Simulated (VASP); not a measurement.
# Pb (Fm-3m) in VASP: further runs

Runs on Pb. Level: LDA. Tasks: relaxation of cell and atoms, single point.

Program: VASP 6.6.1. These are calculated values, not measurements. Logs are shortened: lines on timing, memory, paths and dates and some standing lists are left out, and cuts for length are marked.

## (1) The cell of the first run

It takes space group Fm-3m (No. 225, cubic). The conventional cell has a = 4.959 Å, b = 4.959 Å, c = 4.959 Å, α = 90.00°, β = 90.00°, γ = 90.00°. Within 4.6 Å of Pb (site symmetry m-3m) lie 12 Pb at 3.51 Å.

## (2) Relaxation of cell and atoms, LDA

INCAR reads:

```
ALGO     = Normal         # electronic algorithm
EDIFF    = 1E-7           # SCF threshold, eV
EDIFFG   = -0.005         # ionic threshold
ENCUT    = 500            # plane-wave cutoff, eV
GGA      = CA             # functional
GGA_COMPAT= F            
IBRION   = 2              # ionic algorithm
ISIF     = 3              # what is computed and relaxed
ISMEAR   = 0              # smearing method
LASPH    = T              # aspherical terms in the spheres
LCHARG   = F              # write CHGCAR
LREAL    = F              # projectors in reciprocal space
LWAVE    = F              # write WAVECAR
NELM     = 120            # most SCF steps
NELMIN   = 4            
NSW      = 70             # ionic steps
PREC     = Accurate       # precision mode
SIGMA    = 0.1            # smearing width, eV
```

KPOINTS reads:

```
k-points
0
Gamma
  14 14 14
```

POSCAR reads:

```
Pb
1.0
    0.0000000000      2.4795414672      2.4795414672
    2.4795414672      0.0000000000      2.4795414672
    2.4795414672      2.4795414672      0.0000000000
Pb
1
Direct
    0.0000000000      0.0000000000      0.0000000000
```

Potentials or basis: VASP PAW LDA potentials, release 64 (Pb_d).

On the command line:

```
$ cat potpaw_LDA.64/Pb_d/POTCAR > POTCAR
$ mpirun -np 1 vasp_std > vasp.out
```

OUTCAR:

```text
EDIFF = 1E-7
   EDIFFG = -0.005
   ENCUT = 500
   GGA = CA
   IBRION = 2
   ISIF = 3
   ISMEAR = 0
   LASPH = T
   LREAL = F
   NELM = 120
   NELMIN = 4
   NSW = 70
   PREC = Accurate

 ion  position               nearest neighbor table
   1  0.000  0.000  0.000-

  LATTYP: Found a face centered cubic cell.
 ALAT       =     4.9590829344

  Lattice vectors:

 A1 = (   0.0000000000,   2.4795414672,   2.4795414672)
 A2 = (   2.4795414672,   0.0000000000,   2.4795414672)
 A3 = (   2.4795414672,   2.4795414672,   0.0000000000)

Analysis of symmetry for initial positions (statically):
=====================================================================
 Subroutine PRICEL returns:
 Original cell was already a primitive cell.

 Routine SETGRP: Setting up the symmetry group for a
 face centered cubic supercell.

 Subroutine GETGRP returns: Found 48 space group operations
 (whereof 48 operations were pure point group operations)
 out of a pool of 48 trial point group operations.

The static configuration has the point symmetry O_h .

Analysis of symmetry for dynamics (positions and initial velocities):
=====================================================================
 Subroutine PRICEL returns:
 Original cell was already a primitive cell.

 Routine SETGRP: Setting up the symmetry group for a
 face centered cubic supercell.

 Subroutine GETGRP returns: Found 48 space group operations
 (whereof 48 operations were pure point group operations)
 out of a pool of 48 trial point group operations.

The dynamic configuration has the point symmetry O_h .

 Subroutine INISYM returns: Found 48 space group operations
 (whereof 48 operations are pure point group operations),
 and found     1 'primitive' translations

----------------------------------------------------------------------------------------

                                     Primitive cell

  volume of cell :      30.4891

  direct lattice vectors                    reciprocal lattice vectors
     0.000000000  2.479541467  2.479541467    -0.201650187  0.201650187  0.201650187
     2.479541467  0.000000000  2.479541467     0.201650187 -0.201650187  0.201650187
     2.479541467  2.479541467  0.000000000     0.201650187  0.201650187 -0.201650187

  length of vectors
     3.506601171  3.506601171  3.506601171     0.349268369  0.349268369  0.349268369

  position of ions in fractional coordinates (direct lattice)
     0.000000000  0.000000000  0.000000000

  ion indices of the primitive-cell ions
   primitive index   ion index
                 1           1

----------------------------------------------------------------------------------------

 KPOINTS: k-points

Automatic generation of k-mesh.
 Grid dimensions read from file:
 generate k-points for:   14   14   14

 Generating k-lattice:

  Cartesian coordinates                     Fractional coordinates (reciprocal lattice)
    -0.014403585  0.014403585  0.014403585     0.071428571  0.000000000  0.000000000
     0.014403585 -0.014403585  0.014403585     0.000000000  0.071428571  0.000000000
     0.014403585  0.014403585 -0.014403585     0.000000000  0.000000000  0.071428571

  Length of vectors
     0.024947741  0.024947741  0.024947741

  Shift w.r.t. Gamma in fractional coordinates (k-lattice)
     0.000000000  0.000000000  0.000000000

 Subroutine IBZKPT returns following result:
 ===========================================

 Found    104 irreducible k-points:

 Following reciprocal coordinates:
            Coordinates               Weight
  0.000000  0.000000  0.000000      1.000000
  0.071429  0.000000  0.000000      8.000000
  0.142857  0.000000  0.000000      8.000000
  0.214286  0.000000  0.000000      8.000000
  0.285714  0.000000  0.000000      8.000000
  0.357143  0.000000  0.000000      8.000000
[... 16 lines left out ...]
  0.214286  0.142857  0.000000     24.000000
  0.285714  0.142857  0.000000     24.000000
 [... further k-points ...]
   k-points           NKPTS =    104   k-points in BZ     NKDIM =    104   number of bands    NBANDS=     11
   number of dos      NEDOS =    301   number of ions     NIONS =      1
   total plane-waves  NPLWV =  21952
   dimension x,y,z NGX =    28 NGY =   28 NGZ =   28
   dimension x,y,z NGXF=    56 NGYF=   56 NGZF=   56
   ions per type =               1
   NGX,Y,Z   is equivalent  to a cutoff of  13.27, 13.27, 13.27 a.u.
   NGXF,Y,Z  is equivalent  to a cutoff of  26.55, 26.55, 26.55 a.u.
 SYSTEM =  unknown system
   PREC   = accura    normal or accurate (medium, high low for compatibility)
   ISTART =      0    job   : 0-new  1-cont  2-samecut
   ICHARG =      2    charge: 1-file 2-atom 10-const
   ISPIN  =      1    spin polarized calculation?
   LNONCOLLINEAR =      F non collinear calculations
   LSORBIT =      F    spin-orbit coupling
   LASPH  =      T    aspherical Exc in radial PAW
   ENCUT  =  500.0 eV  36.75 Ry    6.06 a.u.   6.39  6.39  6.39*2*pi/ulx,y,z
   NELM   =    120;   NELMIN=  4; NELMDL= -5     # of ELM steps
   EDIFF  = 0.1E-06   stopping-criterion for ELM
   LREAL  =      F    real-space projection
   EDIFFG = -.5E-02   stopping-criterion for IOM
   NSW    =     70    number of steps for IOM
   IBRION =      2    ionic relax: 0-MD 1-quasi-New 2-CG
   NFREE  =      1    steps in history (QN), initial steepest desc. (CG)
   ISIF   =      3    stress and relaxation
   ISYM   =      2    0-nonsym 1-usesym 2-fastsym
   POTIM  = 0.5000    time-step for ionic-motion
   TEBEG  =    0.0;   TEEND  =   0.0 temperature during run
   PSTRESS=    0.0 pullay stress
   NELECT =      14.0000    total number of electrons
   NUPDOWN=      -1.0000    fix difference up-down
   EMIN   =  10.00;   EMAX   =-10.00  energy-range for DOS
   EFERMI =   0.00;   METHOD = LEGACY
   ISMEAR =     0;   SIGMA  =   0.10  broadening in eV -4-tet -1-fermi 0-gaus
   EFERMI_NEDOS =   21; number of points for ismear=-14 and -15
   IALGO  =     38    algorithm
   IMIX   =      4    mixing-type and parameters
     AMIX     =   0.40;   BMIX     =  1.00
     AMIX_MAG =   1.60;   BMIX_MAG =  1.00
  volume/ion in A,a.u.               =      30.49       205.75
  Fermi-wavevector in a.u.,A,eV,Ry     =   1.262998  2.386721 21.703537  1.595165
  Thomas-Fermi vector in A             =   2.396378
   LORBIT       =      0    0 simple, 1 ext, 2 COOP (PROOUT), +10 PAW based schemes
   GGA     = CA    functional components
   LHFCALC =     F    Hartree Fock is set to
   AEXX    =    0.0000 exact exchange contribution
   IVDW    =     0    specifies the selected vdW correction
   LEPSILON=     F    determine dielectric tensor
   LRPA    =     F    only Hartree local field effects (RPA)
 conjugate gradient relaxation of ions
 non-spin polarized calculation
 Gauss-broadening in eV      SIGMA  =   0.10
  energy-cutoff  :      500.00
  volume of cell :       30.49
 maximum number of plane-waves:       785
 NGX is ok and might be reduce to    28

--------------------------------------- Ionic step        1  -------------------------------------------

 number of electron      14.0000000 magnetization

 Free energy of the ion-electron system (eV)
  ---------------------------------------------------
  ext. energy  EPLUGINS =         0.00000000
  ---------------------------------------------------
  free energy    TOTEN  =        -4.24891021 eV

  energy without entropy =       -4.24669036  energy(sigma->0) =       -4.24780029

------------------------ aborting loop because EDIFF is reached ----------------------------------------

  FORCE on cell =-STRESS in cart. coord.  units (eV):
  Direction    XX          YY          ZZ          XY          YZ          ZX
  --------------------------------------------------------------------------------------
  -------------------------------------------------------------------------------------
  Total       -0.4098203     -0.4098203     -0.4098203     -0.0000000      0.0000000      0.0000000
  in kB      -21.5357483    -21.5357483    -21.5357483     -0.0000000      0.0000000      0.0000000
  external PRESSURE =     -21.5357483 kB  Pullay stress =       0.0000000 kB

 VOLUME and BASIS-vectors are now :
 -----------------------------------------------------------------------------
  energy-cutoff  :      500.00
  volume of cell :       30.49
      direct lattice vectors                 reciprocal lattice vectors
     0.000000000  2.479541467  2.479541467    -0.201650187  0.201650187  0.201650187
     2.479541467  0.000000000  2.479541467     0.201650187 -0.201650187  0.201650187
     2.479541467  2.479541467  0.000000000     0.201650187  0.201650187 -0.201650187
[... 36 lines left out ...]
 POSITION                                       TOTAL-FORCE (eV/Angst)
 -----------------------------------------------------------------------------------
      2.43052      4.86104      2.43052         0.000000      0.000000     -0.000000
 -----------------------------------------------------------------------------------
    total drift:                                0.000000      0.000000      0.000000

  FREE ENERGIE OF THE ION-ELECTRON SYSTEM (eV)
  ---------------------------------------------------
  free  energy   TOTEN  =        -4.2575523723 eV

  energy  without entropy=       -4.2555783370  energy(sigma->0) =       -4.25656535

--------------------------------------- Ionic step        3  -------------------------------------------

 number of electron      13.9999999 magnetization

 Free energy of the ion-electron system (eV)
  ---------------------------------------------------
  ext. energy  EPLUGINS =         0.00000000
  ---------------------------------------------------
  free energy    TOTEN  =        -4.25852600 eV

  energy without entropy =       -4.25652180  energy(sigma->0) =       -4.25752390

 E-fermi :   7.5224     XC(G=0): -10.6492

 val. band max:        7.5018800527   @ k =  -0.2857   0.2857   0.0714
 cond. band min:       7.5670730124   @ k =   0.3571   0.2143   0.0000
 fundamental gap:      0.0651929596
 Fermi energy:         7.5223825938

 k-point     1 :       0.0000    0.0000    0.0000
  band No.  band energies     occupation
      1      -9.5686      2.00000
      2      -9.5686      2.00000
      3      -9.5686      2.00000
      4      -9.4071      2.00000
      5      -9.4071      2.00000
      6      -4.5748      2.00000
      7      15.1425      0.00000
      8      15.1425      0.00000
      9      15.1425      0.00000
     10      17.3189      0.00000
     11      19.4578      0.00000

 k-point     2 :       0.0714    0.0000    0.0000
  band No.  band energies     occupation
      1      -9.5690      2.00000
      2      -9.5602      2.00000
      3      -9.5602      2.00000
      4      -9.4078      2.00000
      5      -9.4078      2.00000
      6      -4.4725      2.00000
      7      13.9299      0.00000
      8      15.0151      0.00000
      9      15.0151      0.00000
     10      17.1229      0.00000
     11      19.9138      0.00000
[... 295 lines left out ...]
 k-point    24 :       0.2857    0.1429    0.0000
  band No.  band energies     occupation
      1      -9.6169      2.00000
      2      -9.5028      2.00000
      3      -9.4705      2.00000
      4      -9.4237      2.00000
      5      -9.3289      2.00000
      6      -3.0763      2.00000
      7       8.8050      0.00000
      8      12.3332      0.00000
      9      12.6491      0.00000
     10      16.0717      0.00000
     11      17.7273      0.00000

 [... further k-points ...]

------------------------ aborting loop because EDIFF is reached ----------------------------------------

  FORCE on cell =-STRESS in cart. coord.  units (eV):
  Direction    XX          YY          ZZ          XY          YZ          ZX
  --------------------------------------------------------------------------------------
  -------------------------------------------------------------------------------------
  Total       -0.0002010     -0.0002010     -0.0002010      0.0000000      0.0000000      0.0000000
  in kB       -0.0110572     -0.0110572     -0.0110572      0.0000000      0.0000000      0.0000000
  external PRESSURE =      -0.0110572 kB  Pullay stress =       0.0000000 kB

 VOLUME and BASIS-vectors are now :
 -----------------------------------------------------------------------------
  energy-cutoff  :      500.00
  volume of cell :       29.12
      direct lattice vectors                 reciprocal lattice vectors
    -0.000000000  2.441961143  2.441961143    -0.204753463  0.204753463  0.204753463
     2.441961143  0.000000000  2.441961143     0.204753463 -0.204753463  0.204753463
     2.441961143  2.441961143  0.000000000     0.204753463  0.204753463 -0.204753463

 POSITION                                       TOTAL-FORCE (eV/Angst)
 -----------------------------------------------------------------------------------
      0.00000      0.00000      0.00000         0.000000      0.000000      0.000000
 -----------------------------------------------------------------------------------
    total drift:                               -0.000000     -0.000000     -0.000000

  FREE ENERGIE OF THE ION-ELECTRON SYSTEM (eV)
  ---------------------------------------------------
  free  energy   TOTEN  =        -4.2585259954 eV

  energy  without entropy=       -4.2565218031  energy(sigma->0) =       -4.25752390

 reached required accuracy - stopping structural energy minimisation
```

Wall time 87 s (1 thread of Intel Xeon 8481C, shared host); peak memory 0.17 GiB.

What came out:

```yaml
Free_energy: -4.2585 eV
Relaxed_volume: 29.12 Å³/atom
Relaxed_cell: a = 3.453 Å, b = 3.453 Å, c = 3.453 Å, α = 60.00°, β = 60.00°, γ = 60.00°
Space_group_after_relaxing_to_0.1_Å: Fm-3m (No. 225)
Energy_gained_by_relaxing: 9.6 meV/atom
Ionic_steps: 3
Pressure_after_relaxing: 0.0 GPa
Band_gap_on_the_k_mesh: zero (bands 7 and 8 overlap by 9.30 eV)
```

The path:
| step | energy change (eV) | largest force (eV/Å) | pressure (GPa) | volume (Å³) |
| --- | --- | --- | --- | --- |
| 1 | 0.0000 | 0.0000 | -2.15 | 30.49 |
| 2 | -0.0086 | 0.0000 | 0.78 | 28.72 |
| 3 | -0.0096 | 0.0000 | 0.00 | 29.12 |

Final structure:
```
Pb
1.0
     0.00000    2.44196    2.44196
     2.44196    0.00000    2.44196
     2.44196    2.44196    0.00000
Pb
1
Direct
  0.00000 0.00000 0.00000
```

Caveat: spin-orbit coupling is left out, which moves the levels of the heavy elements. Zero-point motion and thermal expansion aren't in these numbers.

## (3) Single point, LDA

This run uses another cell than the first one, of 29.09 Å³/atom.

INCAR reads:

```
  PREC = Accurate
  ENCUT = 500
  EDIFF = 1E-6
  ISMEAR = 0
  SIGMA = 0.1
  LREAL = False
  LASPH = True
  NELM = 120
  ALGO = Normal
  ISIF = 2
  LWAVE = False
  LCHARG = True
  LELF = True
  LVHAR = True
  NBANDS = 13
  GGA_COMPAT = False
```

KPOINTS reads:

```
Automatic mesh
0
Gamma
  14 14 14
```

POSCAR reads:

```
Pb
1.0
    0.0000000000      2.4411369348      2.4411369348
    2.4411369348      0.0000000000      2.4411369348
    2.4411369348      2.4411369348      0.0000000000
Pb
1
Direct
    0.0000000000      0.0000000000      0.0000000000
```

Potentials or basis: VASP PAW LDA potentials, release 64 (Pb_d).

On the command line:

```
$ cat potpaw_LDA.64/Pb_d/POTCAR > POTCAR
$ mpirun -np 1 vasp_std > vasp.out
```

Wall time 24 s (1 thread of Intel Xeon 8481C, shared host); peak memory 0.16 GiB.

The run converged. Its results:

```
Free energy            : -4.2578 eV
Pressure               : 0.1 GPa
Band gap on the k mesh : zero (bands 7 and 8 overlap by 9.31 eV)
```

Levels at points of the mesh, in eV from the Fermi level:
| k point | band 3 | band 4 | band 5 | band 6 | band 7 | band 8 | band 9 | band 10 | band 11 | band 12 |
| --- | --- | --- | --- | --- | --- | --- | --- | --- | --- | --- |
| (0.00, 0.00, 0.00) | -17.09 | -16.93 | -16.93 | -12.10 | 7.63 | 7.63 | 7.63 | 9.80 | 11.95 | 12.77 |
| (0.50, 0.00, 0.00) | -17.08 | -16.78 | -16.78 | -8.24 | -4.46 | 5.70 | 5.70 | 9.28 | 9.88 | 11.45 |
| (0.50, 0.50, 0.00) | -16.79 | -16.74 | -16.74 | -6.73 | -3.49 | 2.01 | 2.01 | 5.54 | 6.81 | 18.38 |

Caveat: spin-orbit coupling is left out, which moves the levels of the heavy elements.

The gap in the log of VASP goes by the Fermi energy; the results here count the filled bands.